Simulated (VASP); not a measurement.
# SiTe2 in VASP: notebook

The runs below take SiTe2 through single point, with PBE+D3(BJ).

All numbers are computed with VASP 6.6.1; they aren't measurements. Logs are shortened: lines on timing, memory, paths and dates and some standing lists are left out, and cuts for length are marked.

## 1. The cell of the first run

The cell holds a slab with vacuum, 3 atoms: a = 3.248 Å, b = 3.248 Å, c = 32.000 Å, α = 90.00°, β = 90.00°, γ = 120.00°.

## 2. Single point, PBE+D3(BJ)

INCAR

```
  PREC = Accurate
  ENCUT = 400
  EDIFF = 1E-6
  ISMEAR = 0
  SIGMA = 0.1
  LREAL = F
  LASPH = T
  NELM = 120
  ALGO = Normal
  ISIF = 2
  LWAVE = F
  LCHARG = T
  LDIPOL = T
  IDIPOL = 3
  DIPOL = 0.5 0.5 0.500
  GGA = PE
  IVDW = 12
  LELF = T
  LVHAR = T
  LVACPOTAV = T
  NBANDS = 15
  GGA_COMPAT = F
  NELMDL = -8
```

KPOINTS

```
Automatic mesh
0
Gamma
  6 6 1
```

POSCAR

```
SiTe2
1.0
    3.2482661600      0.0000000000      0.0000000000
   -1.6241330800      2.8130810128      0.0000000000
    0.0000000000      0.0000000000     32.0000000000
Si Te
1 2
Direct
    0.0000000000      0.0000000000      0.5000000000
    0.3333333333      0.6666666667      0.5476491103
    0.3333333333      0.6666666667      0.4523508897
```

Potentials or basis: VASP PAW PBE potentials, release 64 (Si, Te).

Command:

```console
$ cat potpaw_PBE.64/Si/POTCAR potpaw_PBE.64/Te/POTCAR > POTCAR
$ mpirun -np 1 vasp_std > vasp.out
```

OUTCAR:

```text
PREC = Accurate
   ENCUT = 400
   EDIFF = 1E-6
   ISMEAR = 0
   LREAL = F
   LASPH = T
   NELM = 120
   ISIF = 2
   GGA = PE
   IVDW = 12
   NELMDL = -8
 IVDW          = 12

 ion  position               nearest neighbor table
   1  0.000  0.000  0.500-   2 2.42   3 2.42   2 2.42   3 2.42   2 2.42   3 2.42
   2  0.333  0.667  0.548-   1 2.42   1 2.42   1 2.42   3 3.05
   3  0.333  0.667  0.452-   1 2.42   1 2.42   1 2.42   2 3.05

  LATTYP: Found a hexagonal cell.
 ALAT       =     3.2482661600
 C/A-ratio  =     9.8514094670

  Lattice vectors:

 A1 = (   3.2482661600,   0.0000000000,   0.0000000000)
 A2 = (  -1.6241330800,   2.8130810128,   0.0000000000)
 A3 = (   0.0000000000,   0.0000000000,  32.0000000000)

Analysis of symmetry for initial positions (statically):
=====================================================================
 Subroutine PRICEL returns:
 Original cell was already a primitive cell.

 Routine SETGRP: Setting up the symmetry group for a
 hexagonal supercell.

 Subroutine GETGRP returns: Found 12 space group operations
 (whereof 12 operations were pure point group operations)
 out of a pool of 24 trial point group operations.

The static configuration has the point symmetry D_3h.

Analysis of symmetry for dynamics (positions and initial velocities):
=====================================================================
 Subroutine PRICEL returns:
 Original cell was already a primitive cell.

 Routine SETGRP: Setting up the symmetry group for a
 hexagonal supercell.

 Subroutine GETGRP returns: Found 12 space group operations
 (whereof 12 operations were pure point group operations)
 out of a pool of 24 trial point group operations.

The dynamic configuration has the point symmetry D_3h.

 Subroutine INISYM returns: Found 12 space group operations
 (whereof 12 operations are pure point group operations),
 and found     1 'primitive' translations

----------------------------------------------------------------------------------------

                                     Primitive cell

  volume of cell :     292.4043

  direct lattice vectors                    reciprocal lattice vectors
     3.248266160  0.000000000  0.000000000     0.307856546  0.177741060  0.000000000
    -1.624133080  2.813081013  0.000000000     0.000000000  0.355482119  0.000000000
     0.000000000  0.000000000 32.000000000     0.000000000  0.000000000  0.031250000

  length of vectors
     3.248266160  3.248266160 32.000000000     0.355482119  0.355482119  0.031250000

  position of ions in fractional coordinates (direct lattice)
     0.000000000  0.000000000  0.500000000
     0.333333333  0.666666667  0.547649110
     0.333333333  0.666666667  0.452350890

  ion indices of the primitive-cell ions
   primitive index   ion index
                 1           1
                 2           2
                 3           3

----------------------------------------------------------------------------------------

 KPOINTS: Automatic mesh

Automatic generation of k-mesh.
 Grid dimensions read from file:
 generate k-points for:    6    6    1

 Generating k-lattice:

  Cartesian coordinates                     Fractional coordinates (reciprocal lattice)
     0.051309424  0.029623510  0.000000000     0.166666667  0.000000000  0.000000000
     0.000000000  0.059247020  0.000000000     0.000000000  0.166666667  0.000000000
     0.000000000  0.000000000  0.031250000     0.000000000  0.000000000  1.000000000

  Length of vectors
     0.059247020  0.059247020  0.031250000

  Shift w.r.t. Gamma in fractional coordinates (k-lattice)
     0.000000000  0.000000000  0.000000000

 Subroutine IBZKPT returns following result:
 ===========================================

 Found      7 irreducible k-points:

 Following reciprocal coordinates:
            Coordinates               Weight
  0.000000  0.000000  0.000000      1.000000
  0.166667 -0.000000  0.000000      6.000000
  0.333333  0.000000  0.000000      6.000000
  0.500000 -0.000000  0.000000      3.000000
  0.166667  0.166667  0.000000      6.000000
  0.333333  0.166667  0.000000     12.000000
  0.333333  0.333333  0.000000      2.000000
   k-points           NKPTS =      7   k-points in BZ     NKDIM =      7   number of bands    NBANDS=     15
   number of dos      NEDOS =    301   number of ions     NIONS =      3
   total plane-waves  NPLWV = 120960
   dimension x,y,z NGX =    24 NGY =   24 NGZ =  210
   dimension x,y,z NGXF=    48 NGYF=   48 NGZF=  420
   ions per type =               1   2
   NGX,Y,Z   is equivalent  to a cutoff of  12.28, 12.28, 10.91 a.u.
   NGXF,Y,Z  is equivalent  to a cutoff of  24.57, 24.57, 21.82 a.u.
 SYSTEM =  unknown system
   PREC   = accura    normal or accurate (medium, high low for compatibility)
   ISTART =      0    job   : 0-new  1-cont  2-samecut
   ICHARG =      2    charge: 1-file 2-atom 10-const
   ISPIN  =      1    spin polarized calculation?
   LNONCOLLINEAR =      F non collinear calculations
   LSORBIT =      F    spin-orbit coupling
   LASPH  =      T    aspherical Exc in radial PAW
   ENCUT  =  400.0 eV  29.40 Ry    5.42 a.u.   5.30  5.30 52.18*2*pi/ulx,y,z
   NELM   =    120;   NELMIN=  2; NELMDL= -8     # of ELM steps
   EDIFF  = 0.1E-05   stopping-criterion for ELM
   LREAL  =      F    real-space projection
   EDIFFG = 0.1E-04   stopping-criterion for IOM
   NSW    =      0    number of steps for IOM
   IBRION =     -1    ionic relax: 0-MD 1-quasi-New 2-CG
   NFREE  =      0    steps in history (QN), initial steepest desc. (CG)
   ISIF   =      2    stress and relaxation
   ISYM   =      2    0-nonsym 1-usesym 2-fastsym
   POTIM  = 0.5000    time-step for ionic-motion
   TEBEG  =    0.0;   TEEND  =   0.0 temperature during run
   PSTRESS=    0.0 pullay stress
   NELECT =      16.0000    total number of electrons
   NUPDOWN=      -1.0000    fix difference up-down
   EMIN   =  10.00;   EMAX   =-10.00  energy-range for DOS
   EFERMI =   0.00;   METHOD = LEGACY
   ISMEAR =     0;   SIGMA  =   0.10  broadening in eV -4-tet -1-fermi 0-gaus
   EFERMI_NEDOS =   21; number of points for ismear=-14 and -15
   IALGO  =     38    algorithm
   IMIX   =      4    mixing-type and parameters
     AMIX     =   0.40;   BMIX     =  1.00
     AMIX_MAG =   1.60;   BMIX_MAG =  1.00
  volume/ion in A,a.u.               =      97.47       657.75
  Fermi-wavevector in a.u.,A,eV,Ry     =   0.621518  1.174498  5.255717  0.386284
  Thomas-Fermi vector in A             =   1.681050
   LORBIT       =      0    0 simple, 1 ext, 2 COOP (PROOUT), +10 PAW based schemes
   GGA     = PE    functional components
   LHFCALC =     F    Hartree Fock is set to
   AEXX    =    0.0000 exact exchange contribution
   IVDW    =    12    specifies the selected vdW correction
   LEPSILON=     F    determine dielectric tensor
   LRPA    =     F    only Hartree local field effects (RPA)
 non-spin polarized calculation
 Gauss-broadening in eV      SIGMA  =   0.10
  energy-cutoff  :      400.00
  volume of cell :      292.40
 maximum number of plane-waves:      5347
 NGX is ok and might be reduce to    24
   NGX = 11   NGY = 11   NGZ =105

 dipolmoment           0.000000      0.000000      0.000000 electrons x Angstroem

 number of electron      16.0000000 magnetization

 dipolmoment           0.000000      0.000000     -0.000000 electrons x Angstroem

 Free energy of the ion-electron system (eV)
  ---------------------------------------------------
  ext. energy  EPLUGINS =         0.00000000
  ---------------------------------------------------
  free energy    TOTEN  =        -7.19235728 eV

  energy without entropy =       -7.16770753  energy(sigma->0) =       -7.18003241

 E-fermi :  -1.4001     XC(G=0):  -2.5740

 val. band max:       -1.4314259316   @ k =   0.3333   0.1667   0.0000
 cond. band min:      -1.2800765475   @ k =   0.3333   0.3333   0.0000
 fundamental gap:      0.1513493840
 Fermi energy:        -1.4001278615

 k-point     1 :       0.0000    0.0000    0.0000
  band No.  band energies     occupation
      1     -18.6771      2.00000
      2     -15.7354      2.00000
      3      -9.3899      2.00000
      4      -5.0231      2.00000
      5      -2.0960      2.00000
      6      -2.0960      2.00000
      7       1.0016      0.00000
      8       1.0016      0.00000
      9       1.3970      0.00000
     10       1.6246      0.00000
     11       1.6246      0.00000
     12       1.9199      0.00000
     13       2.5927      0.00000
     14       3.1459      0.00000
     15       3.4403      0.00000

 k-point     2 :       0.1667   -0.0000    0.0000
  band No.  band energies     occupation
      1     -18.1678      2.00000
      2     -15.2339      2.00000
      3      -8.9215      2.00000
      4      -5.4402      2.00000
      5      -4.6058      2.00000
      6      -3.2598      2.00000
      7      -2.1104      2.00000
      8      -0.0719      0.00000
      9       0.3291      0.00000
     10       1.8613      0.00000
     11       3.1051      0.00000
     12       3.3325      0.00000
     13       3.5937      0.00000
     14       3.7416      0.00000
     15       3.9405      0.00000
[... 59 lines left out ...]
      3     -11.1606      2.00000
      4      -7.9602      2.00000
      5      -7.4430      2.00000
      6      -6.3916      2.00000
      7      -4.3146      2.00000
      8      -1.9838      2.00000
      9      -1.4314      1.34196
     10       1.5415      0.00000
     11       2.3416      0.00000
     12       3.1067      0.00000
     13       4.9448      0.00000
     14       5.9261      0.00000
     15       6.6779      0.00000

 k-point     7 :       0.3333    0.3333    0.0000
  band No.  band energies     occupation
      1     -14.4348      2.00000
      2     -11.6831      2.00000
      3     -11.5925      2.00000
      4      -9.4035      2.00000
      5      -8.1268      2.00000
      6      -6.4679      2.00000
      7      -5.6640      2.00000
      8      -1.2801      0.08955
      9      -1.1850      0.00235
     10      -0.5254      0.00000
     11       3.1393      0.00000
     12       4.8224      0.00000
     13       6.4925      0.00000
     14       6.5189      0.00000
     15       7.0746      0.00000

------------------------ aborting loop because EDIFF is reached ----------------------------------------

 vacuum level on the upper side and lower side of the slab       (xc-potential included)        -0.136        -0.136

 Edisp (eV)   -1.29099

 E8    (eV) :    -0.6079

  FORCE on cell =-STRESS in cart. coord.  units (eV):
  Direction    XX          YY          ZZ          XY          YZ          ZX
  --------------------------------------------------------------------------------------
  -------------------------------------------------------------------------------------
  Total      15.74066    15.74066    22.31361    -0.00000     0.00000     0.00000
  in kB      86.24811    86.24811   122.26344    -0.00000     0.00000     0.00000
  external pressure =       98.25 kB  Pullay stress =        0.00 kB

 VOLUME and BASIS-vectors are now :
 -----------------------------------------------------------------------------
  energy-cutoff  :      400.00
  volume of cell :      292.40
      direct lattice vectors                 reciprocal lattice vectors
     3.248266160  0.000000000  0.000000000     0.307856546  0.177741060  0.000000000
    -1.624133080  2.813081013  0.000000000     0.000000000  0.355482119  0.000000000
     0.000000000  0.000000000 32.000000000     0.000000000  0.000000000  0.031250000

 POSITION                                       TOTAL-FORCE (eV/Angst)
 -----------------------------------------------------------------------------------
      0.00000      0.00000     16.00000        -0.000000      0.000000      0.000000
     -0.00000      1.87539     17.52477         0.000000     -0.000000      7.322413
     -0.00000      1.87539     14.47523         0.000000     -0.000000     -7.322413
 -----------------------------------------------------------------------------------
    total drift:                                0.000000     -0.000000     -0.000000

  FREE ENERGIE OF THE ION-ELECTRON SYSTEM (eV)
  ---------------------------------------------------
  free  energy   TOTEN  =        -8.4833510953 eV

  energy  without entropy=       -8.4587013513  energy(sigma->0) =       -8.47102622

 vacuum level on the upper side and lower side of the slab         3.151         3.151
```

Run time: 84 s. Hardware: 1 thread of Intel Xeon 8481C, shared host; peak memory 0.33 GiB.

Results:

```yaml
Free_energy: -8.4834 eV
Largest_force: 7.322 eV/Å
Band_gap_on_the_k_mesh: zero (bands 8 and 9 overlap by 2.98 eV)
Dispersion_energy_per_atom: -0.430 eV
Work_function_of_the_upper_face: 4.55 eV
Work_function_of_the_lower_face: 4.55 eV
```

Forces in eV/Å, atoms in the order of the input:
```
Si   0.000  0.000  0.000
Te   0.000  0.000  7.322
Te   0.000  0.000 -7.322
```

Levels at points of the mesh, in eV from the Fermi level:
| k point | band 4 | band 5 | band 6 | band 7 | band 8 | band 9 | band 10 | band 11 | band 12 | band 13 |
| --- | --- | --- | --- | --- | --- | --- | --- | --- | --- | --- |
| (0.00, 0.00, 0.00) | -3.62 | -0.70 | -0.70 | 2.40 | 2.40 | 2.80 | 3.02 | 3.02 | 3.32 | 3.99 |
| (0.50, 0.00, 0.00) | -7.58 | -4.91 | -3.67 | -1.16 | -0.59 | -0.58 | 0.28 | 2.93 | 5.34 | 5.68 |

Caveat: the k points lie up to 0.37 Å⁻¹ apart, too coarse for converged energies and pressures of a metal; spin-orbit coupling is left out, which moves the levels of the heavy elements.

## 3. Single point, PBE+D3(BJ) (biaxial strain -0.040, then relaxed in part)

INCAR

```
SYSTEM = SiTe2
PREC     = Accurate       ! precision mode
ENCUT    = 400            ! plane-wave cutoff, eV
EDIFF    = 1E-6           ! SCF threshold, eV
ISMEAR   = 0              ! smearing method
SIGMA    = 0.1            ! smearing width, eV
LREAL    = .FALSE.        ! projectors in reciprocal space
LASPH    = .TRUE.         ! aspherical terms in the spheres
NELM     = 120            ! most SCF steps
ALGO     = Normal         ! electronic algorithm
ISIF     = 2              ! what is computed and relaxed
LWAVE    = .FALSE.        ! write WAVECAR
LCHARG   = .FALSE.        ! write CHGCAR
LDIPOL   = .TRUE.       
IDIPOL   = 3            
DIPOL    = 0.5 0.5 0.500
GGA      = PE             ! functional
IVDW     = 12             ! dispersion correction
NBANDS   = 15             ! bands
GGA_COMPAT= .FALSE.      
NELMDL   = -8
```

KPOINTS

```
regular mesh
0
G
  15 15 1
  0 0 0
```

POSCAR

```
SiTe2
1.0
    3.3764534778      0.0000000000      0.0000000000
   -1.6882267389      2.9240944864      0.0000000000
    0.0000000000      0.0000000000     32.0000000000
Si Te
1 2
Direct
    0.0000000000      0.0000000000      0.5000000000
    0.3333333333      0.6666666667      0.5605166864
    0.3333333333      0.6666666667      0.4394833136
```

Potentials or basis: VASP PAW PBE potentials, release 64 (Si, Te).

Command:

```console
$ cat potpaw_PBE.64/Si/POTCAR potpaw_PBE.64/Te/POTCAR > POTCAR
$ mpirun -np 1 vasp_std > vasp.out
```

Wall time 2.3 min (1 thread of Intel Xeon 8481C, shared host); peak memory 0.38 GiB.

It converged, with:

```
Free energy                : -11.6893 eV
Largest force              : 0.013 eV/Å
Band gap on the k mesh     : zero (bands 8 and 9 overlap by 3.49 eV)
Dispersion energy per atom : -0.359 eV
```

Forces on the atoms (eV/Å):
```
Si   0.000  0.000  0.000
Te   0.000  0.000  0.013
Te   0.000  0.000 -0.013
```

Levels at points of the mesh, in eV from the Fermi level:
```tsv
k point	band 5	band 6	band 7	band 8	band 9	band 10	band 11	band 12
(0.00, 0.00, 0.00)	0.74	1.10	1.10	2.25	2.25	3.44	4.00	4.02
```

Caveat: the cell differs from its parent crystal (biaxial strain -0.040, then relaxed in part); spin-orbit coupling is left out, which moves the levels of the heavy elements.

## 4. Single point, PBE+D3(BJ) (biaxial strain -0.020, then relaxed in part)

INCAR

```
PREC     = Accurate       # precision mode
ENCUT    = 400            # plane-wave cutoff, eV
EDIFF    = 1E-6           # SCF threshold, eV
ISMEAR   = 0              # smearing method
SIGMA    = 0.1            # smearing width, eV
LREAL    = F              # projectors in reciprocal space
LASPH    = T              # aspherical terms in the spheres
NELM     = 120            # most SCF steps
ALGO     = Normal         # electronic algorithm
ISIF     = 2              # what is computed and relaxed
LWAVE    = F              # write WAVECAR
LCHARG   = F              # write CHGCAR
LDIPOL   = T            
IDIPOL   = 3            
DIPOL    = 0.5 0.5 0.500
GGA      = PE             # functional
IVDW     = 12             # dispersion correction
NBANDS   = 15             # bands
GGA_COMPAT= F            
NELMDL   = -8
```

KPOINTS

```
regular mesh
0
Gamma
  15 15 1
```

POSCAR

```
SiTe2
1.0
    3.4467962586      0.0000000000      0.0000000000
   -1.7233981293      2.9850131216      0.0000000000
    0.0000000000      0.0000000000     32.0000000000
Si Te
1 2
Direct
    0.0000000000      0.0000000000      0.5000000000
    0.3333333333      0.6666666667      0.5602179699
    0.3333333333      0.6666666667      0.4397820301
```

Command:

```console
$ cat potpaw_PBE.64/Si/POTCAR potpaw_PBE.64/Te/POTCAR > POTCAR
$ mpirun -np 1 vasp_std > vasp.out
```

Wall time 2.6 min (1 thread of Intel Xeon 8481C, shared host); peak memory 0.38 GiB.

Results (log left out):

- Free energy: -11.7813 eV
- Largest force: 0.004 eV/Å
- Band gap on the k mesh: zero (bands 8 and 9 overlap by 3.08 eV)
- Dispersion energy per atom: -0.345 eV

Forces in eV/Å, atoms in the order of the input:
```
Si   0.000  0.000  0.000
Te   0.000  0.000  0.004
Te   0.000  0.000 -0.004
```

Levels at points of the mesh, in eV from the Fermi level:
| k point | band 6 | band 7 | band 8 | band 9 | band 10 | band 11 |
| --- | --- | --- | --- | --- | --- | --- |
| (0.00, 0.00, 0.00) | 0.87 | 0.97 | 2.02 | 2.02 | 3.68 | 3.83 |

Caveat: the cell differs from its parent crystal (biaxial strain -0.020, then relaxed in part); spin-orbit coupling is left out, which moves the levels of the heavy elements.

(Continued in part 2 of 2.)

The gap in the log of VASP goes by the Fermi energy; the results here count the filled bands.